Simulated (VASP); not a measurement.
# GdO (F-43m) in VASP: single point with r2SCAN

Aim: the single point of GdO with r2SCAN.

All numbers are computed with VASP 6.6.1; they aren't measurements. Logs are shortened: lines on timing, memory, paths and dates and some standing lists are left out, and cuts for length are marked.

## Step 1: The cell of the first run

It takes space group F-43m (No. 216, cubic). The conventional cell has a = 5.400 Å, b = 5.400 Å, c = 5.400 Å, α = 90.00°, β = 90.00°, γ = 90.00°. Gd (site symmetry -43m) has 4 O at 2.34 Å within 3.1 Å. O (site symmetry -43m) has 4 Gd at 2.34 Å within 3.1 Å.

## Step 2: Single point, r2SCAN, collinear spin, ferromagnetic start

Input file POSCAR:

```
GdO
1.0
    5.4000000000      2.7000000000      2.7000000000
    2.7000000000      5.4000000000      2.7000000000
    2.7000000000      2.7000000000      5.4000000000
Gd O
2 2
Direct
    0.0000000000      0.0000000000      0.0000000000
    0.5000000000      0.5000000000      0.5000000000
    0.3750000000      0.3750000000      0.3750000000
    0.8750000000      0.8750000000      0.8750000000
```

Input file INCAR.step1:

```
SYSTEM = GdO
ALGO     = Normal         ! electronic algorithm
EDIFF    = 1E-4           ! SCF threshold, eV
ENCUT    = 520            ! plane-wave cutoff, eV
GGA      = PE             ! functional
ISMEAR   = -1             ! smearing method
ISPIN    = 2              ! spin polarisation
LASPH    = .TRUE.         ! aspherical terms in the spheres
LCHARG   = .FALSE.        ! write CHGCAR
LMAXMIX  = 6              ! l up to which the mixer works
LREAL    = .FALSE.        ! projectors in reciprocal space
LWAVE    = .TRUE.         ! write WAVECAR
MAGMOM   = 7 7 0 0        ! initial moments
NBANDS   = 36             ! bands
NELM     = 150            ! most SCF steps
PREC     = Accurate       ! precision mode
SIGMA    = 0.1            ! smearing width, eV
```

Input file INCAR.step2:

```
SYSTEM = GdO
ALGO     = Normal         ! electronic algorithm
EDIFF    = 1E-6           ! SCF threshold, eV
ENCUT    = 520            ! plane-wave cutoff, eV
ISIF     = 2              ! what is computed and relaxed
ISMEAR   = -1             ! smearing method
ISPIN    = 2              ! spin polarisation
ISTART   = 1            
LASPH    = .TRUE.         ! aspherical terms in the spheres
LCHARG   = .FALSE.        ! write CHGCAR
LMAXMIX  = 6              ! l up to which the mixer works
LMIXTAU  = .TRUE.       
LORBIT   = 11             ! projections on sites
LREAL    = .FALSE.        ! projectors in reciprocal space
LWAVE    = .FALSE.        ! write WAVECAR
MAGMOM   = 7 7 0 0        ! initial moments
METAGGA  = R2SCAN         ! meta-GGA
NBANDS   = 36             ! bands
NELM     = 150            ! most SCF steps
PREC     = Accurate       ! precision mode
SIGMA    = 0.1            ! smearing width, eV
```

Input file KPOINTS:

```
k-points
0
G
  6 6 6
  0 0 0
```

Potentials or basis: VASP PAW PBE potentials, release 64 (Gd, O).

Launch:

```sh
cat potpaw_PBE.64/Gd/POTCAR potpaw_PBE.64/O/POTCAR > POTCAR
cp INCAR.step1 INCAR
mpirun -np 1 vasp_std > vasp.out
cp INCAR.step2 INCAR
mpirun -np 1 vasp_std > vasp.out
```

OUTCAR:

```text
SYSTEM = GdO
   EDIFF = 1E-6
   ENCUT = 520
   ISIF = 2
   ISMEAR = -1
   ISPIN = 2
   ISTART = 1
   LASPH = .TRUE.
   LORBIT = 11
   LREAL = .FALSE.
   METAGGA = R2SCAN
   NELM = 150
   PREC = Accurate

 ion  position               nearest neighbor table
   1  0.000  0.000  0.000-   4 2.34   3 2.34   3 2.34   3 2.34
   2  0.500  0.500  0.500-   3 2.34   4 2.34   4 2.34   4 2.34
   3  0.375  0.375  0.375-   2 2.34   1 2.34   1 2.34   1 2.34
   4  0.875  0.875  0.875-   1 2.34   2 2.34   2 2.34   2 2.34

  LATTYP: Found a trigonal (rhomboedric) cell.
 ALAT       =     6.6136223055
 COS(alpha) =     0.8333333333

  Lattice vectors:

 A1 = (   5.4000000000,   2.7000000000,   2.7000000000)
 A2 = (   2.7000000000,   5.4000000000,   2.7000000000)
 A3 = (   2.7000000000,   2.7000000000,   5.4000000000)

Analysis of symmetry for initial positions (statically):
=====================================================================
 Subroutine PRICEL returns following result:

  LATTYP: Found a face centered cubic cell.
 ALAT       =     5.4000000000

  Lattice vectors:

 A1 = (   0.0000000000,  -2.7000000000,   2.7000000000)
 A2 = (  -2.7000000000,   0.0000000000,   2.7000000000)
 A3 = (  -2.7000000000,  -2.7000000000,   0.0000000000)

   2 primitive cells build up your supercell.

 Routine SETGRP: Setting up the symmetry group for a
 trigonal (rhombohedral) supercell.

 Subroutine GETGRP returns: Found  6 space group operations
 (whereof  6 operations were pure point group operations)
 out of a pool of 12 trial point group operations.

The static configuration has the point symmetry C_3v.

Analysis of symmetry for dynamics (positions and initial velocities):
=====================================================================
 Subroutine PRICEL returns following result:

  LATTYP: Found a face centered cubic cell.
 ALAT       =     5.4000000000

  Lattice vectors:

 A1 = (   0.0000000000,  -2.7000000000,   2.7000000000)
 A2 = (  -2.7000000000,   0.0000000000,   2.7000000000)
 A3 = (  -2.7000000000,  -2.7000000000,   0.0000000000)

   2 primitive cells build up your supercell.

 Routine SETGRP: Setting up the symmetry group for a
 trigonal (rhombohedral) supercell.

 Subroutine GETGRP returns: Found  6 space group operations
 (whereof  6 operations were pure point group operations)
 out of a pool of 12 trial point group operations.

The dynamic configuration has the point symmetry C_3v.

Analysis of structural, dynamic, and magnetic symmetry:
=====================================================================
 Subroutine PRICEL returns following result:

  LATTYP: Found a face centered cubic cell.
 ALAT       =     5.4000000000

  Lattice vectors:

 A1 = (   0.0000000000,  -2.7000000000,   2.7000000000)
 A2 = (  -2.7000000000,   0.0000000000,   2.7000000000)
 A3 = (  -2.7000000000,  -2.7000000000,   0.0000000000)

   2 primitive cells build up your supercell.

 Routine SETGRP: Setting up the symmetry group for a
 trigonal (rhombohedral) supercell.

 Subroutine GETGRP returns: Found  6 space group operations
 (whereof  6 operations were pure point group operations)
 out of a pool of 12 trial point group operations.

The overall configuration has the point symmetry C_3v.

 Subroutine INISYM returns: Found  6 space group operations
 (whereof  6 operations are pure point group operations),
 and found     2 'primitive' translations

----------------------------------------------------------------------------------------

                                     Primitive cell

  volume of cell :      39.3660

  direct lattice vectors                    reciprocal lattice vectors
     0.000000000 -2.700000000  2.700000000     0.185185185 -0.185185185  0.185185185
    -2.700000000  0.000000000  2.700000000    -0.185185185  0.185185185  0.185185185
    -2.700000000 -2.700000000  0.000000000    -0.185185185 -0.185185185 -0.185185185

  length of vectors
     3.818376618  3.818376618  3.818376618     0.320750150  0.320750150  0.320750150

  position of ions in fractional coordinates (direct lattice)
     0.000000000  0.000000000  0.000000000
     0.750000000  0.750000000  0.750000000

  ion indices of the primitive-cell ions
   primitive index   ion index
                 1           1
                 2           4

----------------------------------------------------------------------------------------

 KPOINTS: k-points

Automatic generation of k-mesh.
 Grid dimensions read from file:
 generate k-points for:    6    6    6

 Generating k-lattice:

  Cartesian coordinates                     Fractional coordinates (reciprocal lattice)
     0.046296296 -0.015432099 -0.015432099     0.166666667  0.000000000  0.000000000
    -0.015432099  0.046296296 -0.015432099     0.000000000  0.166666667  0.000000000
    -0.015432099 -0.015432099  0.046296296     0.000000000  0.000000000  0.166666667

  Length of vectors
     0.051182481  0.051182481  0.051182481

  Shift w.r.t. Gamma in fractional coordinates (k-lattice)
     0.000000000  0.000000000  0.000000000

 Subroutine IBZKPT returns following result:
 ===========================================

 Found     32 irreducible k-points:

 Following reciprocal coordinates:
            Coordinates               Weight
  0.000000  0.000000  0.000000      1.000000
  0.166667  0.000000  0.000000      6.000000
  0.333333  0.000000  0.000000      6.000000
  0.500000  0.000000  0.000000      3.000000
  0.166667  0.166667 -0.000000      6.000000
  0.333333  0.166667 -0.000000     12.000000
[... 16 lines left out ...]
  0.500000  0.500000  0.166667      6.000000
 -0.333333  0.500000  0.166667     12.000000
 [... further k-points ...]
   k-points           NKPTS =     32   k-points in BZ     NKDIM =     32   number of bands    NBANDS=     36
   number of dos      NEDOS =    301   number of ions     NIONS =      4
   total plane-waves  NPLWV = 125000
   dimension x,y,z NGX =    50 NGY =   50 NGZ =   50
   dimension x,y,z NGXF=   100 NGYF=  100 NGZF=  100
   ions per type =               2   2
   NGX,Y,Z   is equivalent  to a cutoff of  12.57, 12.57, 12.57 a.u.
   NGXF,Y,Z  is equivalent  to a cutoff of  25.14, 25.14, 25.14 a.u.
 SYSTEM =  GdO
   PREC   = accura    normal or accurate (medium, high low for compatibility)
   ISTART =      1    job   : 0-new  1-cont  2-samecut
   ICHARG =      0    charge: 1-file 2-atom 10-const
   ISPIN  =      2    spin polarized calculation?
   LNONCOLLINEAR =      F non collinear calculations
   LSORBIT =      F    spin-orbit coupling
   LASPH  =      T    aspherical Exc in radial PAW
   ENCUT  =  520.0 eV  38.22 Ry    6.18 a.u.  12.30 12.30 12.30*2*pi/ulx,y,z
   NELM   =    150;   NELMIN=  2; NELMDL=  0     # of ELM steps
   EDIFF  = 0.1E-05   stopping-criterion for ELM
   LREAL  =      F    real-space projection
   EDIFFG = 0.1E-04   stopping-criterion for IOM
   NSW    =      0    number of steps for IOM
   IBRION =     -1    ionic relax: 0-MD 1-quasi-New 2-CG
   NFREE  =      0    steps in history (QN), initial steepest desc. (CG)
   ISIF   =      2    stress and relaxation
   ISYM   =      2    0-nonsym 1-usesym 2-fastsym
   POTIM  = 0.5000    time-step for ionic-motion
   TEBEG  =    0.0;   TEEND  =   0.0 temperature during run
   PSTRESS=    0.0 pullay stress
   NELECT =      48.0000    total number of electrons
   NUPDOWN=      -1.0000    fix difference up-down
   EMIN   =  10.00;   EMAX   =-10.00  energy-range for DOS
   EFERMI =   0.00;   METHOD = LEGACY
   ISMEAR =    -1;   SIGMA  =   0.10  broadening in eV -4-tet -1-fermi 0-gaus
   EFERMI_NEDOS =   21; number of points for ismear=-14 and -15
   IALGO  =     38    algorithm
   IMIX   =      4    mixing-type and parameters
     AMIX     =   0.40;   BMIX     =  1.00
     AMIX_MAG =   1.60;   BMIX_MAG =  1.00
  volume/ion in A,a.u.               =      19.68       132.83
  Fermi-wavevector in a.u.,A,eV,Ry     =   1.388156  2.623234 26.218100  1.926976
  Thomas-Fermi vector in A             =   2.512309
   LORBIT       =     11    0 simple, 1 ext, 2 COOP (PROOUT), +10 PAW based schemes
   METAGGA = R2SCAN    functional components
   LHFCALC =     F    Hartree Fock is set to
   AEXX    =    0.0000 exact exchange contribution
   IVDW    =     0    specifies the selected vdW correction
   LEPSILON=     F    determine dielectric tensor
   LRPA    =     F    only Hartree local field effects (RPA)
 spin polarized calculation
  energy-cutoff  :      520.00
  volume of cell :       78.73
 maximum number of plane-waves:      2138
 NGX is ok and might be reduce to    50
   NGX = 25   NGY = 25   NGZ = 25

 number of electron      47.9999996 magnetization      15.8112788

 Free energy of the ion-electron system (eV)
  ---------------------------------------------------
  ext. energy  EPLUGINS =         0.00000000
  ---------------------------------------------------
  free energy    TOTEN  =      -105.79605575 eV

  energy without entropy =     -105.76172794  energy(sigma->0) =     -105.77889184

 E-fermi :   4.0128     XC(G=0): -10.6654

 val. band max:        3.9720275037   @ k =   0.1667   0.1667   0.1667
 cond. band min:       4.0338606576   @ k =   0.3333   0.1667   0.1667
 fundamental gap:      0.0618331539
 Fermi energy:         4.0128157805

 spin component 1

 k-point     1 :       0.0000    0.0000    0.0000
  band No.  band energies     occupation
      1     -43.5901      1.00000
      2     -43.5521      1.00000
      3     -20.9892      1.00000
      4     -20.1653      1.00000
      5     -20.1653      1.00000
      6     -20.0904      1.00000
[... 28 lines left out ...]
     35       6.7580      0.00000
     36       6.7587      0.00000
[... 866 lines left out ...]
      6     -20.2721      1.00000
[... 28 lines left out ...]
     35       6.8274      0.00000
     36       7.5232      0.00000

 [... further k-points ...]

 spin component 2

 k-point     1 :       0.0000    0.0000    0.0000
  band No.  band energies     occupation
      1     -39.7232      1.00000
      2     -39.6697      1.00000
      3     -18.9790      1.00000
      4     -17.4425      1.00000
      5     -17.4425      1.00000
      6     -17.3437      1.00000
[... 28 lines left out ...]
     35       7.9742      0.00000
     36       8.1058      0.00000
[... 866 lines left out ...]
      6     -17.5829      1.00000
[... 28 lines left out ...]
     35       8.1420      0.00000
     36       8.9419      0.00000

 [... further k-points ...]

------------------------ aborting loop because EDIFF is reached ----------------------------------------

  FORCE on cell =-STRESS in cart. coord.  units (eV):
  Direction    XX          YY          ZZ          XY          YZ          ZX
  --------------------------------------------------------------------------------------
  -------------------------------------------------------------------------------------
  Total       -1.1361593     -1.1361593     -1.1361593     -0.0070713     -0.0070713     -0.0070713
  in kB      -23.1205686    -23.1205686    -23.1205686     -0.1438987     -0.1438987     -0.1438987
  external PRESSURE =     -23.1205686 kB  Pullay stress =       0.0000000 kB

 VOLUME and BASIS-vectors are now :
 -----------------------------------------------------------------------------
  energy-cutoff  :      520.00
  volume of cell :       78.73
      direct lattice vectors                 reciprocal lattice vectors
     5.400000000  2.700000000  2.700000000     0.277777778 -0.092592593 -0.092592593
     2.700000000  5.400000000  2.700000000    -0.092592593  0.277777778 -0.092592593
     2.700000000  2.700000000  5.400000000    -0.092592593 -0.092592593  0.277777778

 POSITION                                       TOTAL-FORCE (eV/Angst)
 -----------------------------------------------------------------------------------
      0.00000      0.00000      0.00000         0.003234      0.003234      0.003234
      5.40000      5.40000      5.40000         0.003234      0.003234      0.003234
      4.05000      4.05000      4.05000        -0.003234     -0.003234     -0.003234
      9.45000      9.45000      9.45000        -0.003234     -0.003234     -0.003234
 -----------------------------------------------------------------------------------
    total drift:                               -0.001111     -0.001111     -0.001111

  FREE ENERGIE OF THE ION-ELECTRON SYSTEM (eV)
  ---------------------------------------------------
  free  energy   TOTEN  =      -105.7960557479 eV

  energy  without entropy=     -105.7617279415  energy(sigma->0) =     -105.77889184

 total charge

# of ion       s       p       d       f       tot
--------------------------------------------------
    1        2.037   5.666   0.483   6.982  15.169
    2        2.037   5.666   0.483   6.982  15.169
    3        1.571   3.463   0.000   0.000   5.034
    4        1.571   3.463   0.000   0.000   5.034
--------------------------------------------------
tot          7.216  18.259   0.966  13.964  40.406

 magnetization (x)

# of ion       s       p       d       f       tot
--------------------------------------------------
    1       -0.000  -0.104   0.201   6.882   6.978
    2       -0.000  -0.104   0.201   6.882   6.978
    3        0.006   0.016   0.000   0.000   0.022
    4        0.006   0.016   0.000   0.000   0.022
--------------------------------------------------
tot          0.011  -0.176   0.401  13.763  14.000
```

Wall time 28 min (1 thread of AMD EPYC 9R45 (Zen 5), shared host); peak memory 0.56 GiB.

Results:

```
Free energy                                           : -105.7961 eV
Pressure                                              : -2.3 GPa
Net moment                                            : 15.81 μB per cell
Site moments                                          : Gd +6.98; O +0.02 μB
Valence electrons inside the program's atomic spheres : Gd 15.17; O 5.03
```

Caveat: the PAW data sets were made with another functional, which shifts forces and pressure a little; spin-orbit coupling is left out, which moves the levels of the heavy elements; semilocal functionals describe open f shells poorly, which spoils levels, moments and volumes. With open d or f shells a metallic result of r2SCAN can be an artefact of self-interaction; +U or a hybrid may open a gap.
